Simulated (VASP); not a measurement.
# ZrSi3O8 (Pmm2) in VASP: notebook, part 2 of 2

VASP 6.6.1.

## Step 4: Single point, r2SCAN

This run uses another cell than the first one, of 9.66 Å³/atom.

POSCAR reads:

```
ZrSi3O8
1.0
    3.4697124333      0.0000000000      0.0000000000
    0.0000000000      5.8136653970      0.0000000000
    0.0000000000      0.0000000000      5.7462852975
Si O Zr
3 8 1
Direct
    0.0000000000      0.7525726852      0.0581199287
    0.5000000000      0.0000000000      0.4210997712
    0.0000000000      0.2474273148      0.0581199287
    0.5000000000      0.7945903940      0.6161756343
    0.5000000000      0.7656608517      0.1569452028
    0.0000000000      0.0000000000      0.3370224294
    0.0000000000      0.0000000000      0.9143606796
    0.5000000000      0.2054096060      0.6161756343
    0.5000000000      0.2343391483      0.1569452028
    0.0000000000      0.5000000000      0.2963889800
    0.0000000000      0.5000000000      0.8906455911
    0.5000000000      0.5000000000      0.4780010173
```

INCAR.step1 reads:

```
ALGO     = Normal         # electronic algorithm
EDIFF    = 1E-4           # SCF threshold, eV
ENCUT    = 520            # plane-wave cutoff, eV
GGA      = PE             # functional
ISMEAR   = -1             # smearing method
LASPH    = True           # aspherical terms in the spheres
LCHARG   = False          # write CHGCAR
LREAL    = False          # projectors in reciprocal space
LWAVE    = True           # write WAVECAR
NBANDS   = 48             # bands
NELM     = 80             # most SCF steps
PREC     = Accurate       # precision mode
SIGMA    = 0.02           # smearing width, eV
```

INCAR.step2 reads:

```
ALGO     = Normal         # electronic algorithm
EDIFF    = 1E-6           # SCF threshold, eV
ENCUT    = 520            # plane-wave cutoff, eV
ISIF     = 2              # what is computed and relaxed
ISMEAR   = -1             # smearing method
ISTART   = 1            
LASPH    = True           # aspherical terms in the spheres
LCHARG   = False          # write CHGCAR
LMIXTAU  = True         
LREAL    = False          # projectors in reciprocal space
LWAVE    = False          # write WAVECAR
METAGGA  = R2SCAN         # meta-GGA
NBANDS   = 48             # bands
NELM     = 80             # most SCF steps
PREC     = Accurate       # precision mode
SIGMA    = 0.02           # smearing width, eV
```

KPOINTS reads:

```
k-points
0
Gamma
  6 4 4
```

On the command line:

```bash
$ cat potpaw_PBE.64/Si/POTCAR potpaw_PBE.64/O/POTCAR potpaw_PBE.64/Zr_sv/POTCAR > POTCAR
$ cp INCAR.step1 INCAR
$ mpirun -np 1 vasp_std > vasp.out
$ cp INCAR.step2 INCAR
$ mpirun -np 1 vasp_std > vasp.out
```

Run time: 13 min. Hardware: 1 thread of Intel Xeon Platinum 8259CL at 2.50GHz (Skylake/Cascade Lake), shared host; peak memory 0.36 GiB.

Results (log left out):

```
Free energy            : -129.6555 eV
Pressure               : 0.6 GPa
Largest force          : 0.089 eV/Å
Band gap on the k mesh : 4.39 eV (least direct gap 4.48 eV)
```

Forces in eV/Å, atoms in the order of the input:
```
Si   0.000 -0.030 -0.038
Si   0.000  0.000 -0.051
Si   0.000  0.030 -0.038
O    0.000  0.007  0.089
O    0.000  0.004  0.019
O    0.000  0.000 -0.019
O    0.000  0.000 -0.027
O    0.000 -0.007  0.089
O    0.000 -0.004  0.019
O    0.000  0.000 -0.032
O    0.000  0.000 -0.011
Zr   0.000  0.000  0.000
```

Stress tensor (GPa, compression positive):
```
0.22 0.00 0.00
0.00 1.18 0.00
0.00 0.00 0.25
```

Levels at points of the mesh, in eV from the valence-band top:
```csv
k point,band 32,band 33,band 34,band 35,band 36,band 37,band 38,band 39,band 40,band 41
"(0.00, 0.00, 0.00)",-1.22,-0.80,-0.53,-0.30,-0.09,4.39,5.28,6.18,6.51,6.87
"(0.50, 0.00, 0.00)",-1.09,-1.06,-0.83,-0.49,-0.14,5.16,5.71,6.15,7.22,7.85
"(0.00, 0.50, 0.00)",-1.55,-1.14,-0.80,-0.72,-0.08,5.40,5.99,6.72,6.87,7.15
"(0.50, 0.50, 0.00)",-1.47,-0.95,-0.92,-0.78,-0.23,5.31,5.76,5.91,7.65,9.10
"(0.00, 0.00, 0.50)",-1.41,-1.03,-0.80,-0.42,-0.15,4.84,6.04,6.25,6.90,7.13
"(0.50, 0.00, 0.50)",-1.46,-1.24,-0.14,-0.13,0.00,5.46,5.64,6.13,7.22,8.47
"(0.00, 0.50, 0.50)",-1.46,-1.34,-0.70,-0.66,-0.65,5.43,5.96,6.91,7.09,7.44
"(0.50, 0.50, 0.50)",-1.22,-1.04,-0.64,-0.28,-0.09,5.54,5.79,5.89,7.83,9.44
```

Caveat: the PAW data sets were made with another functional, which shifts forces and pressure a little.

## Step 5: Single point, PBE

This run uses another cell than the first one, of 9.66 Å³/atom.

INCAR reads:

```
PREC = Accurate ; ENCUT = 520
EDIFF = 1E-6 ; ISMEAR = -1
SIGMA = 0.02 ; LREAL = False
LASPH = True ; NELM = 100
ALGO = Normal ; ISIF = 2
LWAVE = False ; LCHARG = False
GGA = PE ; NBANDS = 48
```

KPOINTS reads:

```
Automatic mesh
0
Gamma
  8 4 4
```

POSCAR reads:

```
ZrSi3O8
1.0
    3.4697106732      0.0000000000      0.0000000000
    0.0000000000      5.8136657061      0.0000000000
    0.0000000000      0.0000000000      5.7462823995
Si O Zr
3 8 1
Direct
    0.5000000000      0.2474272700      0.5581198225
    0.0000000000      0.0000000000     -0.0788997301
    0.5000000000      0.7525727300      0.5581198225
    0.5000000000      0.0000000000      0.4143605606
    0.0000000000      0.2054097472      0.1161758293
    0.0000000000      0.2343392240      0.6569450752
    0.5000000000      0.0000000000      0.8370225421
    0.5000000000      0.5000000000      0.3906452241
    0.0000000000      0.7945902528      0.1161758293
    0.0000000000      0.7656607760      0.6569450752
    0.5000000000      0.5000000000      0.7963888510
    0.0000000000      0.5000000000     -0.0219989017
```

On the command line:

```bash
$ cat potpaw_PBE.64/Si/POTCAR potpaw_PBE.64/O/POTCAR potpaw_PBE.64/Zr_sv/POTCAR > POTCAR
$ mpirun -np 1 vasp_std > vasp.out
```

Wall time 7.9 min (1 thread of Oxide Virtual Turin-like, shared host); peak memory 0.33 GiB.

The run converged. Its results:

| Property | Result |
| --- | --- |
| Free energy | -94.2683 eV |
| Pressure | 7.3 GPa |
| Largest force | 0.474 eV/Å |
| Band gap on the k mesh | 3.70 eV (least direct gap 3.79 eV) |

Forces in eV/Å, atoms in the order of the input:
```
Si   0.000  0.076  0.107
Si   0.000  0.000 -0.353
Si   0.000 -0.076  0.107
O    0.000  0.000 -0.474
O    0.000  0.118  0.458
O    0.000  0.030  0.026
O    0.000  0.000 -0.003
O    0.000  0.000 -0.335
O    0.000 -0.118  0.458
O    0.000 -0.030  0.026
O    0.000  0.000  0.057
Zr   0.000  0.000 -0.075
```

Stress tensor (GPa, compression positive):
```
7.05 0.00 0.00
0.00 8.09 0.00
0.00 0.00 6.84
```

Levels at points of the mesh, in eV from the valence-band top:
```tsv
k point	band 32	band 33	band 34	band 35	band 36	band 37	band 38	band 39	band 40	band 41
(0.00, 0.00, 0.00)	-1.19	-0.74	-0.53	-0.29	-0.09	3.70	4.61	5.64	5.70	6.21
(0.50, 0.00, 0.00)	-1.08	-1.05	-0.80	-0.47	-0.14	4.64	5.20	5.62	6.38	7.14
(0.00, 0.50, 0.00)	-1.52	-1.09	-0.80	-0.72	-0.07	4.81	5.46	6.03	6.08	6.36
(0.50, 0.50, 0.00)	-1.43	-0.91	-0.90	-0.77	-0.24	4.81	5.22	5.41	7.02	8.38
(0.00, 0.00, 0.50)	-1.39	-1.01	-0.74	-0.42	-0.16	4.19	5.33	5.72	6.06	6.39
(0.50, 0.00, 0.50)	-1.41	-1.22	-0.15	-0.14	0.00	4.96	5.13	5.59	6.35	7.81
(0.00, 0.50, 0.50)	-1.43	-1.30	-0.69	-0.65	-0.63	4.84	5.43	6.08	6.34	6.58
(0.50, 0.50, 0.50)	-1.17	-1.00	-0.62	-0.29	-0.09	5.04	5.28	5.36	7.20	8.48
```

Caveat: the cell stands under pressure.

## Step 6: Single point, r2SCAN

This run uses another cell than the first one, of 9.66 Å³/atom.

POSCAR is that of step 5.

INCAR.step1 reads:

```
SYSTEM = ZrSi3O8
ALGO     = Normal         ! electronic algorithm
EDIFF    = 1E-4           ! SCF threshold, eV
ENCUT    = 520            ! plane-wave cutoff, eV
GGA      = PE             ! functional
ISMEAR   = 0              ! smearing method
LASPH    = .TRUE.         ! aspherical terms in the spheres
LCHARG   = .FALSE.        ! write CHGCAR
LREAL    = .FALSE.        ! projectors in reciprocal space
LWAVE    = .TRUE.         ! write WAVECAR
NBANDS   = 48             ! bands
NELM     = 80             ! most SCF steps
PREC     = Accurate       ! precision mode
SIGMA    = 0.01           ! smearing width, eV
```

INCAR.step2 reads:

```
SYSTEM = ZrSi3O8
ALGO     = Normal         ! electronic algorithm
EDIFF    = 1E-6           ! SCF threshold, eV
ENCUT    = 520            ! plane-wave cutoff, eV
ISIF     = 2              ! what is computed and relaxed
ISMEAR   = 0              ! smearing method
ISTART   = 1            
LASPH    = .TRUE.         ! aspherical terms in the spheres
LCHARG   = .FALSE.        ! write CHGCAR
LMIXTAU  = .TRUE.       
LREAL    = .FALSE.        ! projectors in reciprocal space
LWAVE    = .FALSE.        ! write WAVECAR
METAGGA  = R2SCAN         ! meta-GGA
NBANDS   = 48             ! bands
NELM     = 80             ! most SCF steps
PREC     = Accurate       ! precision mode
SIGMA    = 0.01           ! smearing width, eV
```

KPOINTS reads:

```
k-points
0
G
  8 4 4
  0 0 0
```

Potentials or basis: VASP PAW PBE potentials, release 64 (Si, O, Zr_sv).

On the command line:

```bash
$ cat potpaw_PBE.64/Si/POTCAR potpaw_PBE.64/O/POTCAR potpaw_PBE.64/Zr_sv/POTCAR > POTCAR
$ cp INCAR.step1 INCAR
$ mpirun -np 1 vasp_std > vasp.out
$ cp INCAR.step2 INCAR
$ mpirun -np 1 vasp_std > vasp.out
```

Run time: 25 min. Hardware: 1 thread of Oxide Virtual Turin-like, shared host; peak memory 0.35 GiB.

It converged, with:

```
Free energy            : -129.6555 eV
Pressure               : 0.6 GPa
Largest force          : 0.089 eV/Å
Band gap on the k mesh : 4.39 eV (least direct gap 4.48 eV)
```

Forces in eV/Å, atoms in the order of the input:
```
Si   0.000  0.030 -0.038
Si   0.000  0.000 -0.051
Si   0.000 -0.030 -0.038
O    0.000  0.000 -0.027
O    0.000 -0.007  0.089
O    0.000 -0.004  0.019
O    0.000  0.000 -0.019
O    0.000  0.000 -0.011
O    0.000  0.007  0.089
O    0.000  0.004  0.019
O    0.000  0.000 -0.032
Zr   0.000  0.000  0.000
```

Stress tensor (GPa, compression positive):
```
0.22 0.00 0.00
0.00 1.18 0.00
0.00 0.00 0.25
```

Levels at points of the mesh, in eV from the valence-band top:
| k point | band 32 | band 33 | band 34 | band 35 | band 36 | band 37 | band 38 | band 39 | band 40 | band 41 |
| --- | --- | --- | --- | --- | --- | --- | --- | --- | --- | --- |
| (0.00, 0.00, 0.00) | -1.22 | -0.80 | -0.53 | -0.30 | -0.09 | 4.39 | 5.28 | 6.18 | 6.51 | 6.87 |
| (0.50, 0.00, 0.00) | -1.09 | -1.06 | -0.83 | -0.49 | -0.14 | 5.16 | 5.71 | 6.15 | 7.22 | 7.85 |
| (0.00, 0.50, 0.00) | -1.55 | -1.14 | -0.80 | -0.72 | -0.08 | 5.40 | 5.99 | 6.72 | 6.87 | 7.15 |
| (0.50, 0.50, 0.00) | -1.47 | -0.95 | -0.92 | -0.78 | -0.23 | 5.31 | 5.76 | 5.91 | 7.65 | 9.10 |
| (0.00, 0.00, 0.50) | -1.41 | -1.03 | -0.80 | -0.42 | -0.15 | 4.84 | 6.04 | 6.25 | 6.90 | 7.13 |
| (0.50, 0.00, 0.50) | -1.46 | -1.24 | -0.14 | -0.13 | 0.00 | 5.46 | 5.64 | 6.13 | 7.22 | 8.47 |
| (0.00, 0.50, 0.50) | -1.46 | -1.34 | -0.70 | -0.66 | -0.65 | 5.43 | 5.96 | 6.91 | 7.09 | 7.44 |
| (0.50, 0.50, 0.50) | -1.22 | -1.04 | -0.64 | -0.28 | -0.09 | 5.54 | 5.79 | 5.89 | 7.83 | 9.44 |

Caveat: the PAW data sets were made with another functional, which shifts forces and pressure a little. A k mesh can miss the band edges.

## Step 7: The runs side by side

| level | cell | k mesh | smearing | gap on the mesh (eV) | pressure (GPa) | largest force (eV/Å) |
| --- | --- | --- | --- | --- | --- | --- |
| PBEsol | a = 3.517, b = 5.776, c = 5.735 Å, 12 atoms, atomic positions A | 6 × 4 × 4 | fermi-dirac 0.02 eV | 3.62 | 0.8 | 0.11 |
| PBE | a = 3.470, b = 5.814, c = 5.746 Å, 12 atoms, atomic positions B | 8 × 4 × 4 | fermi-dirac 0.02 eV | 3.70 | 7.3 | 0.47 |
| r2SCAN | a = 3.470, b = 5.814, c = 5.746 Å, 12 atoms, atomic positions B | 6 × 4 × 4 | fermi-dirac 0.02 eV | 4.39 | 0.6 | 0.09 |
| r2SCAN | a = 3.470, b = 5.814, c = 5.746 Å, 12 atoms, atomic positions B | 8 × 4 × 4 | gaussian 0.01 eV | 4.39 | 0.6 | 0.09 |

Alike in all rows: task single point; potentials or basis VASP PAW PBE potentials, release 64 (Si, O, Zr_sv); no spin polarisation; cutoff (eV) 520.

Caveats: the PAW data sets were made with another functional, which shifts forces and pressure a little (at least some runs); the cell stands under pressure (at least some runs).

Total energies depend on the potentials used, so only differences within one code and one set of settings carry meaning.
